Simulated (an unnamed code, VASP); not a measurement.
# Two plane-wave programs on MnFe2N2

```
Fe Mn N
1.0
     2.89414    0.00000    0.00000
    -1.44707    2.50640    0.00000
     0.00000    0.00000    6.29437
Fe Mn N
2 1 2
Direct
  0.33333 0.66667 0.83280
  0.66667 0.33333 0.16720
  0.00000 0.00000 0.50000
  0.33333 0.66667 0.29319
  0.66667 0.33333 0.70681
```

Alike in both runs: task single point; functional PBE; k mesh 11 × 11 × 4; occupations fermi-dirac, width 0.05 eV; collinear spin.

|  | VASP | unnamed code |
| --- | --- | --- |
| version | VASP 6.6.1 | unnamed code |
| potentials or method | VASP PAW PBE potentials, release 64 (Fe_sv, Mn_sv, N) | unnamed-code PAW |
| plane-wave cutoff (eV) | 700 | 420 |
| valence electrons in the cell | 57 | 57 |

The unnamed code gave:

* gap on the k mesh at the Fermi level (eV): none
* pressure (GPa): -1.7
* traceless stress, the component that is largest in VASP (GPa): 0.06
* rms of the force components (eV/Å): 0.024
* net moment per atom (μB): 0.55
* size of the moment on the site where the two differ most (μB): 2.42

**Question.** Which values does VASP return?

**Answer.** gap on the k mesh at the Fermi level (eV): none; pressure (GPa): -2.9; traceless stress, the component that is largest in VASP (GPa): 0.10; rms of the force components (eV/Å): 0.027; net moment per atom (μB): 0.55; size of the moment on the site where the two differ most (μB): 2.52.

Site moments also hang on the region over which each program counts them. Atom by atom the forces differ by 0.003 eV/Å (rms over components). A gap of «none» marks a metal or a gap that the smearing closes. The functional is the same, so the differences come from potentials, cutoffs and numerics.

Time and hardware:

|  | VASP | unnamed code |
| --- | --- | --- |
| wall time | not given | 23 s |
| run on | 1 core | 2 threads |
| processor | Intel Xeon Platinum 8488C (Sapphire Rapids) | Intel Xeon at 2.5 GHz (Skylake/Cascade Lake) |
| launch command | `mpirun -np 1 vasp_std > vasp.out` | `dft run input.yaml --threads 2 --pin off --max-ram 5120MiB --backend cpu --events-out ev --progress --plain --runs-dir out` |

Each time is that of a single run on a shared host, so it is rough. A run may also have computed things that aren't shown. The unnamed code was a development build.
